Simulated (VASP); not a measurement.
# CdSe (P6_3/mmc) in VASP: settings compared

CdSe is run at these levels: HSE06, PBE-based screened hybrid with 10 % exact exchange, PBE-based screened hybrid with 100 % exact exchange; tasks: single point.

Everything below comes from runs of VASP 6.6.1. Logs are shortened: lines on timing, memory, paths and dates and some standing lists are left out, and cuts for length are marked.

**1. The cell of the first run**

It takes space group P6_3/mmc (No. 194, hexagonal). The conventional cell has a = 4.019 Å, b = 4.019 Å, c = 6.659 Å, α = 90.00°, β = 90.00°, γ = 120.00°. Cd (site symmetry -3m) has 6 Se at 2.86 Å and 2 Cd at 3.33 Å within 3.8 Å. Within 3.8 Å of Se (site symmetry -6m2) lie 6 Cd at 2.86 Å.

**2. Single point, HSE06**

The input, POSCAR:

```
CdSe
1.0
    4.0193504367      0.0000000000      0.0000000000
   -2.0096752184      3.4808595849      0.0000000000
    0.0000000000      0.0000000000      6.6587297966
Cd Se
2 2
Direct
    0.0000000000      0.0000000000      0.0000000000
    0.0000000000      0.0000000000      0.5000000000
    0.3333333333      0.6666666667      0.2500000000
    0.6666666667      0.3333333333      0.7500000000
```

The input, INCAR.step1:

```
  PREC = Accurate
  ENCUT = 520
  EDIFF = 1E-5
  ISMEAR = -1
  SIGMA = 0.02
  LREAL = False
  LASPH = True
  NELM = 80
  ALGO = Normal
  ISIF = 2
  LWAVE = True
  LCHARG = False
  GGA = PE
  NBANDS = 26
  KPAR = 2
```

The input, INCAR.step2:

```
  PREC = Accurate
  ENCUT = 520
  EDIFF = 1E-6
  ISMEAR = -1
  SIGMA = 0.02
  LREAL = False
  LASPH = True
  NELM = 80
  ALGO = Normal
  ISIF = 2
  LWAVE = False
  LCHARG = False
  GGA = PE
  LHFCALC = True
  HFSCREEN = 0.2079
  PRECFOCK = Normal
  ISTART = 1
  NBANDS = 26
  KPAR = 2
```

The input, KPOINTS:

```
Automatic mesh
0
Gamma
  6 6 2
```

Potentials or basis: VASP PAW PBE potentials, release 64 (Cd, Se).

Launch:

```console
cat potpaw_PBE.64/Cd/POTCAR potpaw_PBE.64/Se/POTCAR > POTCAR
cp INCAR.step1 INCAR
mpirun -np 2 vasp_std > vasp.out
cp INCAR.step2 INCAR
mpirun -np 2 vasp_std > vasp.out
```

OUTCAR:

```text
PREC = Accurate
   ENCUT = 520
   EDIFF = 1E-6
   ISMEAR = -1
   LREAL = False
   LASPH = True
   NELM = 80
   ISIF = 2
   GGA = PE
   LHFCALC = True
   HFSCREEN = 0.2079
   PRECFOCK = Normal
   ISTART = 1

 ion  position               nearest neighbor table
   1  0.000  0.000  0.000-   3 2.86   4 2.86   4 2.86   3 2.86   4 2.86   3 2.86   2 3.33   2 3.33

   2  0.000  0.000  0.500-   3 2.86   4 2.86   4 2.86   3 2.86   4 2.86   3 2.86   1 3.33   1 3.33

   3  0.333  0.667  0.250-   1 2.86   2 2.86   1 2.86   2 2.86   1 2.86   2 2.86
   4  0.667  0.333  0.750-   1 2.86   2 2.86   1 2.86   2 2.86   1 2.86   2 2.86

  LATTYP: Found a hexagonal cell.
 ALAT       =     4.0193504367
 C/A-ratio  =     1.6566681362

  Lattice vectors:

 A1 = (   4.0193504367,   0.0000000000,   0.0000000000)
 A2 = (  -2.0096752184,   3.4808595849,   0.0000000000)
 A3 = (   0.0000000000,   0.0000000000,   6.6587297966)

Analysis of symmetry for initial positions (statically):
=====================================================================
 Subroutine PRICEL returns:
 Original cell was already a primitive cell.

 Routine SETGRP: Setting up the symmetry group for a
 hexagonal supercell.

 Subroutine GETGRP returns: Found 24 space group operations
 (whereof 12 operations were pure point group operations)
 out of a pool of 24 trial point group operations.

The static configuration has the point symmetry D_3d.
 The point group associated with its full space group is D_6h.

Analysis of symmetry for dynamics (positions and initial velocities):
=====================================================================
 Subroutine PRICEL returns:
 Original cell was already a primitive cell.

 Routine SETGRP: Setting up the symmetry group for a
 hexagonal supercell.

 Subroutine GETGRP returns: Found 24 space group operations
 (whereof 12 operations were pure point group operations)
 out of a pool of 24 trial point group operations.

The dynamic configuration has the point symmetry D_3d.
 The point group associated with its full space group is D_6h.

 Subroutine INISYM returns: Found 24 space group operations
 (whereof 12 operations are pure point group operations),
 and found     1 'primitive' translations

----------------------------------------------------------------------------------------

                                     Primitive cell

  volume of cell :      93.1609

  direct lattice vectors                    reciprocal lattice vectors
     4.019350437  0.000000000  0.000000000     0.248796420  0.143642680  0.000000000
    -2.009675218  3.480859585  0.000000000     0.000000000  0.287285360  0.000000000
     0.000000000  0.000000000  6.658729797     0.000000000  0.000000000  0.150178792

  length of vectors
     4.019350437  4.019350437  6.658729797     0.287285360  0.287285360  0.150178792

  position of ions in fractional coordinates (direct lattice)
     0.000000000  0.000000000  0.000000000
     0.000000000  0.000000000  0.500000000
     0.333333333  0.666666667  0.250000000
     0.666666667  0.333333333  0.750000000

  ion indices of the primitive-cell ions
   primitive index   ion index
                 1           1
                 2           2
                 3           3
                 4           4

----------------------------------------------------------------------------------------

 KPOINTS: Automatic mesh

Automatic generation of k-mesh.
 Grid dimensions read from file:
 generate k-points for:    6    6    2

 Generating k-lattice:

  Cartesian coordinates                     Fractional coordinates (reciprocal lattice)
     0.041466070  0.023940447  0.000000000     0.166666667 -0.000000000  0.000000000
     0.000000000  0.047880893  0.000000000     0.000000000  0.166666667  0.000000000
     0.000000000  0.000000000  0.075089396     0.000000000  0.000000000  0.500000000

  Length of vectors
     0.047880893  0.047880893  0.075089396

  Shift w.r.t. Gamma in fractional coordinates (k-lattice)
     0.000000000  0.000000000  0.000000000

 Subroutine IBZKPT returns following result:
 ===========================================

 Found     14 irreducible k-points:

 Following reciprocal coordinates:
            Coordinates               Weight
  0.000000  0.000000  0.000000      1.000000
  0.166667  0.000000  0.000000      6.000000
  0.333333  0.000000  0.000000      6.000000
  0.500000 -0.000000  0.000000      3.000000
  0.166667  0.166667  0.000000      6.000000
  0.333333  0.166667  0.000000     12.000000
  0.333333  0.333333  0.000000      2.000000
  0.000000  0.000000  0.500000      1.000000
  0.166667  0.000000  0.500000      6.000000
  0.333333  0.000000  0.500000      6.000000
  0.500000 -0.000000  0.500000      3.000000
  0.166667  0.166667  0.500000      6.000000
  0.333333  0.166667  0.500000     12.000000
  0.333333  0.333333  0.500000      2.000000
   k-points           NKPTS =     14   k-points in BZ     NKDIM =     72   number of bands    NBANDS=     26
   number of dos      NEDOS =    301   number of ions     NIONS =      4
   total plane-waves  NPLWV =  45000
   dimension x,y,z NGX =    30 NGY =   30 NGZ =   50
   dimension x,y,z NGXF=    60 NGYF=   60 NGZF=  100
   ions per type =               2   2
   NGX,Y,Z   is equivalent  to a cutoff of  12.41, 12.41, 12.48 a.u.
   NGXF,Y,Z  is equivalent  to a cutoff of  24.82, 24.82, 24.97 a.u.
 SYSTEM =  unknown system
   PREC   = accura    normal or accurate (medium, high low for compatibility)
   ISTART =      1    job   : 0-new  1-cont  2-samecut
   ICHARG =      0    charge: 1-file 2-atom 10-const
   ISPIN  =      1    spin polarized calculation?
   LNONCOLLINEAR =      F non collinear calculations
   LSORBIT =      F    spin-orbit coupling
   LASPH  =      T    aspherical Exc in radial PAW
   ENCUT  =  520.0 eV  38.22 Ry    6.18 a.u.   7.47  7.47 12.38*2*pi/ulx,y,z
   NELM   =     80;   NELMIN=  2; NELMDL=  0     # of ELM steps
   EDIFF  = 0.1E-05   stopping-criterion for ELM
   LREAL  =      F    real-space projection
   EDIFFG = 0.1E-04   stopping-criterion for IOM
   NSW    =      0    number of steps for IOM
   IBRION =     -1    ionic relax: 0-MD 1-quasi-New 2-CG
   NFREE  =      0    steps in history (QN), initial steepest desc. (CG)
   ISIF   =      2    stress and relaxation
   ISYM   =      3    0-nonsym 1-usesym 2-fastsym
   POTIM  = 0.5000    time-step for ionic-motion
   TEBEG  =    0.0;   TEEND  =   0.0 temperature during run
   PSTRESS=    0.0 pullay stress
   NELECT =      36.0000    total number of electrons
   NUPDOWN=      -1.0000    fix difference up-down
   EMIN   =  10.00;   EMAX   =-10.00  energy-range for DOS
   EFERMI =   0.00;   METHOD = LEGACY
   ISMEAR =    -1;   SIGMA  =   0.02  broadening in eV -4-tet -1-fermi 0-gaus
   EFERMI_NEDOS =   21; number of points for ismear=-14 and -15
   IALGO  =     38    algorithm
   IMIX   =      1    mixing-type and parameters
     AMIX     =   0.40;   BMIX     =  1.00
     AMIX_MAG =   1.60;   BMIX_MAG =  1.00
  volume/ion in A,a.u.               =      23.29       157.17
  Fermi-wavevector in a.u.,A,eV,Ry     =   1.192425  2.253357 19.345816  1.421877
  Thomas-Fermi vector in A             =   2.328463
   LORBIT       =      0    0 simple, 1 ext, 2 COOP (PROOUT), +10 PAW based schemes
   GGA     = PE    functional components
   LHFCALC =     T    Hartree Fock is set to
   PRECFOCK=normal    Normal, Fast or Accurate (Low or Medium for compatibility)
   ENCUT4O =  -1.0   cutoff for four orbital integrals eV
   NKREDX  =     1    reduce k-point grid by
   NKREDY  =     1    reduce k-point grid by
   NKREDZ  =     1    reduce k-point grid by
   AEXX    =    0.2500 exact exchange contribution
   HFSCREEN=    0.2079 screening length (either q_TF or 0.3 A-1)
   HFSCREENC=   0.2079 screening length for correlation (either q_TF or 0.3 A-1)
   ENCUTFOCK=  -1.0 apply spherical cutoff to Coloumb kernel
   IVDW    =     0    specifies the selected vdW correction
   LEPSILON=     F    determine dielectric tensor
   LRPA    =     F    only Hartree local field effects (RPA)
 non-spin polarized calculation
  energy-cutoff  :      520.00
  volume of cell :       93.16
 maximum number of plane-waves:      2539
 NGX is ok and might be reduce to    30

 number of electron      36.0000011 magnetization

 Free energy of the ion-electron system (eV)
  ---------------------------------------------------
  ext. energy  EPLUGINS =         0.00000000
  ---------------------------------------------------
  free energy    TOTEN  =       -12.96789532 eV

  energy without entropy =      -12.96789532  energy(sigma->0) =      -12.96789532

 E-fermi :   2.3238     XC(G=0):  -8.3303

 val. band max:        1.9130540974   @ k =   0.1667   0.0000   0.0000
 cond. band min:       2.7059219374   @ k =   0.0000   0.0000   0.0000
 fundamental gap:      0.7928678400
 Fermi energy:         2.3238283350

 k-point     1 :       0.0000    0.0000    0.0000
  band No.  band energies     occupation
      1     -12.3175      2.00000
      2     -11.2734      2.00000
      3      -7.7189      2.00000
      4      -7.7039      2.00000
      5      -7.7039      2.00000
      6      -7.4099      2.00000
[... 18 lines left out ...]
     25      11.1100      0.00000
     26      11.1100      0.00000

 k-point     2 :       0.1667    0.0000    0.0000
  band No.  band energies     occupation
      1     -12.1157      2.00000
      2     -11.2918      2.00000
      3      -7.7099      2.00000
      4      -7.6964      2.00000
      5      -7.4906      2.00000
      6      -7.4609      2.00000
[... 18 lines left out ...]
     25      10.2304      0.00000
     26      10.8929      0.00000

 k-point     3 :       0.3333    0.0000    0.0000
  band No.  band energies     occupation
      1     -11.6613      2.00000
      2     -11.3072      2.00000
      3      -7.7073      2.00000
      4      -7.7070      2.00000
      5      -7.5716      2.00000
      6      -7.5004      2.00000
[... 282 lines left out ...]
 k-point    13 :       0.3333    0.1667    0.5000
  band No.  band energies     occupation
      1     -11.3530      2.00000
      2     -11.3530      2.00000
      3      -7.5855      2.00000
      4      -7.5855      2.00000
      5      -7.4259      2.00000
      6      -7.4259      2.00000
[... 18 lines left out ...]
     25      11.8027      0.00000
     26      11.8027      0.00000

 k-point    14 :       0.3333    0.3333    0.5000
  band No.  band energies     occupation
      1     -11.2896      2.00000
      2     -11.2896      2.00000
      3      -7.6386      2.00000
      4      -7.6386      2.00000
      5      -7.3738      2.00000
      6      -7.3738      2.00000
[... 18 lines left out ...]
     25      11.5276      0.00000
     26      11.5276      0.00000

------------------------ aborting loop because EDIFF is reached ----------------------------------------

  FORCE on cell =-STRESS in cart. coord.  units (eV):
  Direction    XX          YY          ZZ          XY          YZ          ZX
  --------------------------------------------------------------------------------------
  -------------------------------------------------------------------------------------
  Total        0.1557449      0.1557449      0.0924250     -0.0000000      0.0000000      0.0000000
  in kB        2.6784941      2.6784941      1.5895210     -0.0000000      0.0000000      0.0000000
  external PRESSURE =       2.3155031 kB  Pullay stress =       0.0000000 kB

 VOLUME and BASIS-vectors are now :
 -----------------------------------------------------------------------------
  energy-cutoff  :      520.00
  volume of cell :       93.16
      direct lattice vectors                 reciprocal lattice vectors
     4.019350437  0.000000000  0.000000000     0.248796420  0.143642680  0.000000000
    -2.009675218  3.480859585  0.000000000     0.000000000  0.287285360  0.000000000
     0.000000000  0.000000000  6.658729797     0.000000000  0.000000000  0.150178792

 POSITION                                       TOTAL-FORCE (eV/Angst)
 -----------------------------------------------------------------------------------
      0.00000      0.00000      0.00000         0.000000      0.000000     -0.000000
      0.00000      0.00000      3.32936        -0.000000      0.000000     -0.000000
     -0.00000      2.32057      1.66468         0.000000      0.000000     -0.000000
      2.00968      1.16029      4.99405        -0.000000     -0.000000      0.000000
 -----------------------------------------------------------------------------------
    total drift:                               -0.000000      0.000000     -0.000000

  FREE ENERGIE OF THE ION-ELECTRON SYSTEM (eV)
  ---------------------------------------------------
  free  energy   TOTEN  =       -12.9678953218 eV

  energy  without entropy=      -12.9678953216  energy(sigma->0) =      -12.96789532
```

Run time: 61 min. Hardware: 2 MPI ranks of Intel Xeon Platinum 8259CL at 2.50GHz (Skylake/Cascade Lake), shared host; peak memory 0.35 GiB.

What came out:

* Free energy: -12.9679 eV
* Pressure: 0.2 GPa
* Band gap on the k mesh: 0.79 eV (least direct gap 0.84 eV)

Stress tensor (GPa, compression positive):
```
0.27 0.00 0.00
0.00 0.27 0.00
0.00 0.00 0.16
```

Caveat: the k points lie up to 0.47 Å⁻¹ apart; the PAW data sets were made with another functional, which shifts forces and pressure a little. A k mesh can miss the band edges.

**3. Single point, PBE-based screened hybrid with 10 % exact exchange**

POSCAR is that of step 2.

The input, INCAR.step1:

```
PREC     = Accurate       # precision mode
ENCUT    = 520            # plane-wave cutoff, eV
EDIFF    = 1E-5           # SCF threshold, eV
ISMEAR   = -1             # smearing method
SIGMA    = 0.02           # smearing width, eV
LREAL    = False          # projectors in reciprocal space
LASPH    = True           # aspherical terms in the spheres
NELM     = 100            # most SCF steps
ALGO     = Normal         # electronic algorithm
ISIF     = 2              # what is computed and relaxed
LWAVE    = True           # write WAVECAR
GGA      = PE             # functional
NBANDS   = 26             # bands
KPAR     = 2
```

The input, INCAR.step2:

```
PREC     = Accurate       # precision mode
ENCUT    = 520            # plane-wave cutoff, eV
EDIFF    = 1E-6           # SCF threshold, eV
ISMEAR   = -1             # smearing method
SIGMA    = 0.02           # smearing width, eV
LREAL    = False          # projectors in reciprocal space
LASPH    = True           # aspherical terms in the spheres
NELM     = 100            # most SCF steps
ALGO     = Normal         # electronic algorithm
ISIF     = 2              # what is computed and relaxed
LWAVE    = False          # write WAVECAR
LCHARG   = True           # write CHGCAR
GGA      = PE             # functional
LHFCALC  = True           # exact exchange
AEXX     = 0.1            # exact-exchange fraction
HFSCREEN = 0.3            # screening, 1/A
PRECFOCK = Normal       
LVHAR    = True         
ISTART   = 1            
NBANDS   = 26             # bands
KPAR     = 2
```

The input, KPOINTS:

```
regular mesh
0
Gamma
  6 6 2
```

Potentials or basis: VASP PAW PBE potentials, release 64 (Cd, Se).

Launch:

```console
cat potpaw_PBE.64/Cd/POTCAR potpaw_PBE.64/Se/POTCAR > POTCAR
cp INCAR.step1 INCAR
mpirun -np 2 vasp_std > vasp.out
cp INCAR.step2 INCAR
mpirun -np 2 vasp_std > vasp.out
```

Wall time 44 min (2 MPI ranks of Intel Xeon Platinum 8259CL at 2.50GHz (Skylake/Cascade Lake), shared host); peak memory 0.35 GiB.

The run converged. Its results:

| Quantity | Value |
| --- | --- |
| Free energy | -11.1469 eV |
| Pressure | 1.4 GPa |
| Band gap on the k mesh | 0.18 eV (least direct gap 0.22 eV) |

Stress tensor (GPa, compression positive):
```
1.46 0.00 0.00
0.00 1.46 0.00
0.00 0.00 1.27
```

Levels at points of the mesh, in eV from the valence-band top:
| k point | band 15 | band 16 | band 17 | band 18 | band 19 | band 20 | band 21 | band 22 |
| --- | --- | --- | --- | --- | --- | --- | --- | --- |
| (0.00, 0.00, 0.00) | -0.69 | -0.69 | -0.04 | -0.04 | 0.18 | 3.10 | 6.43 | 6.43 |
| (0.50, 0.00, 0.00) | -3.15 | -2.15 | -1.75 | -0.07 | 2.33 | 3.45 | 3.51 | 5.56 |
| (0.00, 0.00, 0.50) | -0.34 | -0.34 | -0.34 | -0.34 | 2.77 | 2.77 | 6.70 | 6.70 |
| (0.50, 0.00, 0.50) | -1.43 | -1.43 | -1.26 | -1.26 | 1.85 | 1.85 | 5.59 | 5.59 |

Caveat: the k points lie up to 0.47 Å⁻¹ apart; the PAW data sets were made with another functional, which shifts forces and pressure a little. A k mesh can miss the band edges.

**4. Single point, PBE-based screened hybrid with 100 % exact exchange**

POSCAR is that of step 3.

The input, INCAR.step1:

```
SYSTEM = CdSe
PREC = Accurate ; ENCUT = 520
EDIFF = 1E-5 ; ISMEAR = -1
SIGMA = 0.02 ; LREAL = .FALSE.
LASPH = .TRUE. ; NELM = 80
ALGO = Normal ; ISIF = 2
LWAVE = .TRUE. ; LCHARG = .FALSE.
NBANDS = 26 ; GGA = PE
KPAR = 2
```

The input, INCAR.step2:

```
SYSTEM = CdSe
PREC = Accurate ; ENCUT = 520
EDIFF = 1E-6 ; ISMEAR = -1
SIGMA = 0.02 ; LREAL = .FALSE.
LASPH = .TRUE. ; NELM = 80
ALGO = Normal ; ISIF = 2
LWAVE = .FALSE. ; LCHARG = .FALSE.
GGA = PE ; LHFCALC = .TRUE.
AEXX = 1.0 ; HFSCREEN = 0.5
PRECFOCK = Normal ; NBANDS = 26
ISTART = 1 ; ALDAC = 1.0
AGGAC = 1.0 ; KPAR = 2
```

The input, KPOINTS:

```
regular mesh
0
G
  6 6 2
  0 0 0
```

Launch:

```console
cat potpaw_PBE.64/Cd/POTCAR potpaw_PBE.64/Se/POTCAR > POTCAR
cp INCAR.step1 INCAR
mpirun -np 2 vasp_std > vasp.out
cp INCAR.step2 INCAR
mpirun -np 2 vasp_std > vasp.out
```

Run time: 73 min. Hardware: 2 MPI ranks of Intel Xeon Platinum 8259CL at 2.50GHz (Skylake/Cascade Lake), shared host; peak memory 0.35 GiB.

The run converged. Its results:

```yaml
Free_energy: -17.6496 eV
Pressure: -1.7 GPa
Band_gap_on_the_k_mesh: 2.20 eV (least direct gap 2.27 eV)
```

Stress tensor (GPa, compression positive):
```
-1.86  0.00  0.00
 0.00 -1.86  0.00
 0.00  0.00 -1.35
```

Levels at points of the mesh, in eV from the valence-band top:
| k point | band 14 | band 15 | band 16 | band 17 | band 18 | band 19 | band 20 | band 21 | band 22 | band 23 |
| --- | --- | --- | --- | --- | --- | --- | --- | --- | --- | --- |
| (0.00, 0.00, 0.00) | -0.65 | -0.64 | -0.64 | -0.07 | -0.07 | 2.20 | 4.73 | 8.30 | 8.30 | 10.04 |
| (0.50, 0.00, 0.00) | -4.17 | -3.36 | -2.28 | -1.57 | -0.12 | 4.03 | 5.10 | 5.17 | 7.38 | 9.00 |
| (0.00, 0.00, 0.50) | -3.70 | -0.33 | -0.33 | -0.33 | -0.33 | 4.60 | 4.60 | 8.62 | 8.62 | 8.62 |
| (0.50, 0.00, 0.50) | -5.26 | -1.51 | -1.51 | -1.34 | -1.34 | 3.58 | 3.58 | 7.08 | 7.08 | 9.97 |

Caveat: the k points lie up to 0.47 Å⁻¹ apart; the PAW data sets were made with another functional, which shifts forces and pressure a little.

**5. The runs side by side**

```csv
level,share of exact exchange,screening parameter,gap on the mesh (eV),pressure (GPa)
HSE06,0.25,0.2079 1/Å,0.79,0.2
PBE-based screened hybrid with 10 % exact exchange,0.1,0.3 1/Å,0.18,1.4
PBE-based screened hybrid with 100 % exact exchange,1,0.5 1/Å,2.20,-1.7
```

Alike in all rows: task single point; potentials or basis VASP PAW PBE potentials, release 64 (Cd, Se); no spin polarisation; cell as given; k mesh 6 × 6 × 2; cutoff (eV) 520; smearing fermi-dirac 0.02 eV.

Caveats: all runs use coarse meshes; the PAW data sets were made with another functional, which shifts forces and pressure a little.

Absolute energies hang on the potentials; compare differences alone.
